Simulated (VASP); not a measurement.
# ReP in VASP: settings compared

ReP is run at these levels: r2SCAN, r2SCAN+U; tasks: single point.

Everything below comes from runs of VASP 6.6.1. Logs are shortened: lines on timing, memory, paths and dates and some standing lists are left out, and cuts for length are marked.

**1. The cell of the first run**

Symmetry: Fm-3m, No. 225, cubic system. The conventional cell has a = 4.924 Å, b = 4.924 Å, c = 4.924 Å, α = 90.00°, β = 90.00°, γ = 90.00°. Re (site symmetry m-3m) has 6 P at 2.46 Å within 3.3 Å. Within 3.3 Å of P (site symmetry m-3m) lie 6 Re at 2.46 Å.

**2. Single point, r2SCAN (14.92 Å³/atom)**

Input file POSCAR:

```
ReP
1.0
    0.0000000000      2.4620491387      2.4620491387
    2.4620491387      0.0000000000      2.4620491387
    2.4620491387      2.4620491387      0.0000000000
Re P
1 1
Direct
    0.5000000000      0.5000000000      0.5000000000
    0.0000000000      0.0000000000      0.0000000000
```

Input file INCAR.step1:

```
PREC = Accurate ; ENCUT = 520
ISMEAR = 0 ; SIGMA = 0.05
LREAL = False ; LASPH = True
NELM = 100 ; NBANDS = 13
GGA = PE ; ALGO = Normal
EDIFF = 1E-4 ; LWAVE = True
LCHARG = False
```

Input file INCAR.step2:

```
PREC = Accurate ; ENCUT = 520
EDIFF = 1E-7 ; ISMEAR = 0
SIGMA = 0.05 ; LREAL = False
LASPH = True ; NELM = 100
ALGO = Normal ; ISIF = 2
LWAVE = False ; LCHARG = False
METAGGA = R2SCAN ; LMIXTAU = True
NBANDS = 13 ; ISTART = 1
```

Input file KPOINTS:

```
Automatic mesh
0
Gamma
  12 12 12
```

Potentials or basis: VASP PAW PBE potentials, release 64 (Re, P).

On the command line:

```sh
$ cat potpaw_PBE.64/Re/POTCAR potpaw_PBE.64/P/POTCAR > POTCAR
$ cp INCAR.step1 INCAR
$ mpirun -np 1 vasp_std > vasp.out
$ cp INCAR.step2 INCAR
$ mpirun -np 1 vasp_std > vasp.out
```

OUTCAR:

```text
PREC = Accurate
   ENCUT = 520
   EDIFF = 1E-7
   ISMEAR = 0
   LREAL = False
   LASPH = True
   NELM = 100
   ISIF = 2
   METAGGA = R2SCAN
   ISTART = 1

 ion  position               nearest neighbor table
   1  0.500  0.500  0.500-   2 2.46   2 2.46   2 2.46   2 2.46   2 2.46   2 2.46
   2  0.000  0.000  0.000-   1 2.46   1 2.46   1 2.46   1 2.46   1 2.46   1 2.46

  LATTYP: Found a face centered cubic cell.
 ALAT       =     4.9240982774

  Lattice vectors:

 A1 = (   0.0000000000,   2.4620491387,   2.4620491387)
 A2 = (   2.4620491387,   0.0000000000,   2.4620491387)
 A3 = (   2.4620491387,   2.4620491387,   0.0000000000)

Analysis of symmetry for initial positions (statically):
=====================================================================
 Subroutine PRICEL returns:
 Original cell was already a primitive cell.

 Routine SETGRP: Setting up the symmetry group for a
 face centered cubic supercell.

 Subroutine GETGRP returns: Found 48 space group operations
 (whereof 48 operations were pure point group operations)
 out of a pool of 48 trial point group operations.

The static configuration has the point symmetry O_h .

Analysis of symmetry for dynamics (positions and initial velocities):
=====================================================================
 Subroutine PRICEL returns:
 Original cell was already a primitive cell.

 Routine SETGRP: Setting up the symmetry group for a
 face centered cubic supercell.

 Subroutine GETGRP returns: Found 48 space group operations
 (whereof 48 operations were pure point group operations)
 out of a pool of 48 trial point group operations.

The dynamic configuration has the point symmetry O_h .

 Subroutine INISYM returns: Found 48 space group operations
 (whereof 48 operations are pure point group operations),
 and found     1 'primitive' translations

----------------------------------------------------------------------------------------

                                     Primitive cell

  volume of cell :      29.8483

  direct lattice vectors                    reciprocal lattice vectors
     0.000000000  2.462049139  2.462049139    -0.203082868  0.203082868  0.203082868
     2.462049139  0.000000000  2.462049139     0.203082868 -0.203082868  0.203082868
     2.462049139  2.462049139  0.000000000     0.203082868  0.203082868 -0.203082868

  length of vectors
     3.481863283  3.481863283  3.481863283     0.351749845  0.351749845  0.351749845

  position of ions in fractional coordinates (direct lattice)
     0.500000000  0.500000000  0.500000000
     0.000000000  0.000000000  0.000000000

  ion indices of the primitive-cell ions
   primitive index   ion index
                 1           1
                 2           2

----------------------------------------------------------------------------------------

 KPOINTS: Automatic mesh

Automatic generation of k-mesh.
 Grid dimensions read from file:
 generate k-points for:   12   12   12

 Generating k-lattice:

  Cartesian coordinates                     Fractional coordinates (reciprocal lattice)
    -0.016923572  0.016923572  0.016923572     0.083333333  0.000000000  0.000000000
     0.016923572 -0.016923572  0.016923572     0.000000000  0.083333333  0.000000000
     0.016923572  0.016923572 -0.016923572     0.000000000  0.000000000  0.083333333

  Length of vectors
     0.029312487  0.029312487  0.029312487

  Shift w.r.t. Gamma in fractional coordinates (k-lattice)
     0.000000000  0.000000000  0.000000000

 Subroutine IBZKPT returns following result:
 ===========================================

 Found     72 irreducible k-points:

 Following reciprocal coordinates:
            Coordinates               Weight
  0.000000  0.000000  0.000000      1.000000
  0.083333  0.000000  0.000000      8.000000
  0.166667  0.000000  0.000000      8.000000
  0.250000  0.000000  0.000000      8.000000
  0.333333  0.000000  0.000000      8.000000
  0.416667  0.000000  0.000000      8.000000
[... 16 lines left out ...]
  0.500000  0.166667  0.000000     24.000000
 -0.416667  0.166667  0.000000     24.000000
 [... further k-points ...]
   k-points           NKPTS =     72   k-points in BZ     NKDIM =     72   number of bands    NBANDS=     13
   number of dos      NEDOS =    301   number of ions     NIONS =      2
   total plane-waves  NPLWV =  21952
   dimension x,y,z NGX =    28 NGY =   28 NGZ =   28
   dimension x,y,z NGXF=    56 NGYF=   56 NGZF=   56
   ions per type =               1   1
   NGX,Y,Z   is equivalent  to a cutoff of  13.37, 13.37, 13.37 a.u.
   NGXF,Y,Z  is equivalent  to a cutoff of  26.74, 26.74, 26.74 a.u.
 SYSTEM =  unknown system
   PREC   = accura    normal or accurate (medium, high low for compatibility)
   ISTART =      1    job   : 0-new  1-cont  2-samecut
   ICHARG =      0    charge: 1-file 2-atom 10-const
   ISPIN  =      1    spin polarized calculation?
   LNONCOLLINEAR =      F non collinear calculations
   LSORBIT =      F    spin-orbit coupling
   LASPH  =      T    aspherical Exc in radial PAW
   ENCUT  =  520.0 eV  38.22 Ry    6.18 a.u.   6.47  6.47  6.47*2*pi/ulx,y,z
   NELM   =    100;   NELMIN=  2; NELMDL=  0     # of ELM steps
   EDIFF  = 0.1E-06   stopping-criterion for ELM
   LREAL  =      F    real-space projection
   EDIFFG = 0.1E-05   stopping-criterion for IOM
   NSW    =      0    number of steps for IOM
   IBRION =     -1    ionic relax: 0-MD 1-quasi-New 2-CG
   NFREE  =      0    steps in history (QN), initial steepest desc. (CG)
   ISIF   =      2    stress and relaxation
   ISYM   =      2    0-nonsym 1-usesym 2-fastsym
   POTIM  = 0.5000    time-step for ionic-motion
   TEBEG  =    0.0;   TEEND  =   0.0 temperature during run
   PSTRESS=    0.0 pullay stress
   NELECT =      12.0000    total number of electrons
   NUPDOWN=      -1.0000    fix difference up-down
   EMIN   =  10.00;   EMAX   =-10.00  energy-range for DOS
   EFERMI =   0.00;   METHOD = LEGACY
   ISMEAR =     0;   SIGMA  =   0.05  broadening in eV -4-tet -1-fermi 0-gaus
   EFERMI_NEDOS =   21; number of points for ismear=-14 and -15
   IALGO  =     38    algorithm
   IMIX   =      4    mixing-type and parameters
     AMIX     =   0.40;   BMIX     =  1.00
     AMIX_MAG =   1.60;   BMIX_MAG =  1.00
  volume/ion in A,a.u.               =      14.92       100.71
  Fermi-wavevector in a.u.,A,eV,Ry     =   1.208264  2.283288 19.863174  1.459902
  Thomas-Fermi vector in A             =   2.343877
   LORBIT       =      0    0 simple, 1 ext, 2 COOP (PROOUT), +10 PAW based schemes
   METAGGA = R2SCAN    functional components
   LHFCALC =     F    Hartree Fock is set to
   AEXX    =    0.0000 exact exchange contribution
   IVDW    =     0    specifies the selected vdW correction
   LEPSILON=     F    determine dielectric tensor
   LRPA    =     F    only Hartree local field effects (RPA)
 non-spin polarized calculation
 Gauss-broadening in eV      SIGMA  =   0.05
  energy-cutoff  :      520.00
  volume of cell :       29.85
 maximum number of plane-waves:       821
 NGX is ok and might be reduce to    28

 number of electron      12.0000001 magnetization

 Free energy of the ion-electron system (eV)
  ---------------------------------------------------
  ext. energy  EPLUGINS =         0.00000000
  ---------------------------------------------------
  free energy    TOTEN  =       -60.10894933 eV

  energy without entropy =      -60.10604806  energy(sigma->0) =      -60.10749870

 E-fermi :   8.8715     XC(G=0): -13.2234

 val. band max:        8.8611969269   @ k =  -0.2500   0.0833   0.0000
 cond. band min:       8.8879755804   @ k =  -0.4167   0.3333   0.0833
 fundamental gap:      0.0267786536
 Fermi energy:         8.8715268863

 k-point     1 :       0.0000    0.0000    0.0000
  band No.  band energies     occupation
      1      -6.4052      2.00000
      2       5.9426      2.00000
      3       5.9426      2.00000
      4       5.9426      2.00000
      5       6.3348      2.00000
      6       6.3348      2.00000
      7       8.4957      2.00000
      8       8.4957      2.00000
      9       8.4957      2.00000
     10      15.6713      0.00000
     11      18.8113      0.00000
     12      22.8293      0.00000
     13      22.8293      0.00000

 k-point     2 :       0.0833    0.0000    0.0000
  band No.  band energies     occupation
      1      -6.2637      2.00000
      2       5.5453      2.00000
      3       5.6868      2.00000
      4       5.6868      2.00000
      5       6.1638      2.00000
      6       6.1638      2.00000
      7       8.4308      2.00000
      8       9.2231      0.00000
      9       9.2231      0.00000
     10      16.1764      0.00000
     11      18.9659      0.00000
     12      22.1580      0.00000
     13      22.4255      0.00000

 k-point     3 :       0.1667    0.0000    0.0000
  band No.  band energies     occupation
      1      -5.8478      2.00000
      2       4.5062      2.00000
      3       4.8278      2.00000
      4       4.8278      2.00000
      5       6.5024      2.00000
      6       6.5024      2.00000
      7       8.3812      2.00000
      8      10.6202      0.00000
      9      10.6202      0.00000
     10      17.1575      0.00000
     11      18.8935      0.00000
     12      21.2142      0.00000
     13      21.2142      0.00000

 k-point     4 :       0.2500    0.0000    0.0000
  band No.  band energies     occupation
      1      -5.1853      2.00000
      2       3.1517      2.00000
      3       4.0551      2.00000
      4       4.0551      2.00000
      5       7.0683      2.00000
      6       7.0683      2.00000
      7       8.4904      2.00000
      8      12.1925      0.00000
      9      12.1925      0.00000
     10      16.3939      0.00000
     11      19.5629      0.00000
     12      19.5629      0.00000
     13      19.7618      0.00000

 k-point     5 :       0.3333    0.0000    0.0000
  band No.  band energies     occupation
      1      -4.3326      2.00000
      2       1.7406      2.00000
      3       3.4775      2.00000
      4       3.4775      2.00000
      5       7.7520      2.00000
      6       7.7520      2.00000
      7       8.7969      1.96516
      8      13.7412      0.00000
      9      13.7412      0.00000
     10      14.6969      0.00000
     11      17.9567      0.00000
     12      17.9567      0.00000
     13      21.5331      0.00000
[... 257 lines left out ...]
 k-point    22 :       0.4167    0.1667    0.0000
  band No.  band energies     occupation
      1      -3.9107      2.00000
      2       1.3970      2.00000
      3       3.2621      2.00000
      4       3.8656      2.00000
      5       7.0170      2.00000
      6       8.4713      2.00000
      7       9.3809      0.00000
      8      11.8275      0.00000
      9      13.8208      0.00000
     10      15.4045      0.00000
     11      16.7761      0.00000
     12      18.7077      0.00000
     13      20.5173      0.00000

 k-point    23 :       0.5000    0.1667    0.0000
  band No.  band energies     occupation
      1      -3.2702      2.00000
      2       0.6845      2.00000
      3       3.0011      2.00000
      4       3.4468      2.00000
      5       7.7163      2.00000
      6       8.7498      1.99942
      7       9.3112      0.00000
      8      12.7844      0.00000
      9      13.1236      0.00000
     10      14.9311      0.00000
     11      17.2901      0.00000
     12      18.6061      0.00000
     13      20.1087      0.00000

 k-point    24 :      -0.4167    0.1667    0.0000
  band No.  band energies     occupation
      1      -3.1003      2.00000
      2       0.4715      2.00000
      3       3.0303      2.00000
      4       3.2314      2.00000
      5       8.4038      2.00000
      6       8.4687      2.00000
      7       9.1025      0.00000
      8      12.5214      0.00000
      9      14.1081      0.00000
     10      14.2102      0.00000
     11      17.9122      0.00000
     12      18.4276      0.00000
     13      20.2897      0.00000

 [... further k-points ...]

------------------------ aborting loop because EDIFF is reached ----------------------------------------

  FORCE on cell =-STRESS in cart. coord.  units (eV):
  Direction    XX          YY          ZZ          XY          YZ          ZX
  --------------------------------------------------------------------------------------
  -------------------------------------------------------------------------------------
  Total       -0.6337256     -0.6337256     -0.6337256      0.0000000     -0.0000000      0.0000000
  in kB      -34.0166603    -34.0166603    -34.0166603      0.0000000     -0.0000000      0.0000000
  external PRESSURE =     -34.0166603 kB  Pullay stress =       0.0000000 kB

 VOLUME and BASIS-vectors are now :
 -----------------------------------------------------------------------------
  energy-cutoff  :      520.00
  volume of cell :       29.85
      direct lattice vectors                 reciprocal lattice vectors
     0.000000000  2.462049139  2.462049139    -0.203082868  0.203082868  0.203082868
     2.462049139  0.000000000  2.462049139     0.203082868 -0.203082868  0.203082868
     2.462049139  2.462049139  0.000000000     0.203082868  0.203082868 -0.203082868

 POSITION                                       TOTAL-FORCE (eV/Angst)
 -----------------------------------------------------------------------------------
      2.46205      2.46205      2.46205         0.000000     -0.000000      0.000000
      0.00000      0.00000      0.00000        -0.000000      0.000000     -0.000000
 -----------------------------------------------------------------------------------
    total drift:                                0.000000      0.000000      0.000000

  FREE ENERGIE OF THE ION-ELECTRON SYSTEM (eV)
  ---------------------------------------------------
  free  energy   TOTEN  =       -60.1089493315 eV

  energy  without entropy=      -60.1060480596  energy(sigma->0) =      -60.10749870
```

Run time: 68 s. Hardware: 1 thread of Intel Xeon 6975P-C (Granite Rapids), shared host; peak memory 0.18 GiB.

Results:

| Quantity | Value |
| --- | --- |
| Free energy | -60.1089 eV |
| Pressure | -3.4 GPa |
| Band gap on the k mesh | zero (bands 6 and 7 overlap by 0.80 eV) |

Caveat: the cell stands under tension; the PAW data sets were made with another functional, which shifts forces and pressure a little; spin-orbit coupling is left out, which moves the levels of the heavy elements.

[end of part 1 of 3]

The gap in the log of VASP goes by the Fermi energy; the results here count the filled bands.